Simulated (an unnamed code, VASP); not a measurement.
**KBr in VASP and in the unnamed code**

```
K Br
1.0
     0.00000    3.19955    3.33057
     3.19955    0.00000    3.33057
     3.19955    3.19955    0.00000
K Br
1 1
Direct
  0.00000 0.00000 0.00000
  0.50000 0.50000 0.50000
```

Change from the starting cell: epitaxial_xy strain -3.1%.

Alike in both runs: task single point; functional r2SCAN; k mesh 6 × 6 × 6; no spin polarisation.

|  | VASP | unnamed code |
| --- | --- | --- |
| version | VASP 6.6.1 | unnamed code |
| potentials or method | VASP PAW PBE potentials, release 64 (K_sv, Br) | plane waves, PAW |
| plane-wave cutoff (eV) | 520 | 500 |
| occupations | gaussian, width 0.01 eV | fixed |
| valence electrons in the cell | 16 | 16 |

VASP gave:

- gap on the k mesh at the Fermi level (eV): 5.22
- pressure (GPa): 1.1
- traceless stress, the component that is largest in VASP (GPa): -1.15

Question: What did the unnamed code give for the same quantities?

Answer: gap on the k mesh at the Fermi level (eV): 5.21; pressure (GPa): 1.1; traceless stress, the component that is largest in VASP (GPa): -1.14.

VASP's potentials were made for PBE, not for r2SCAN.
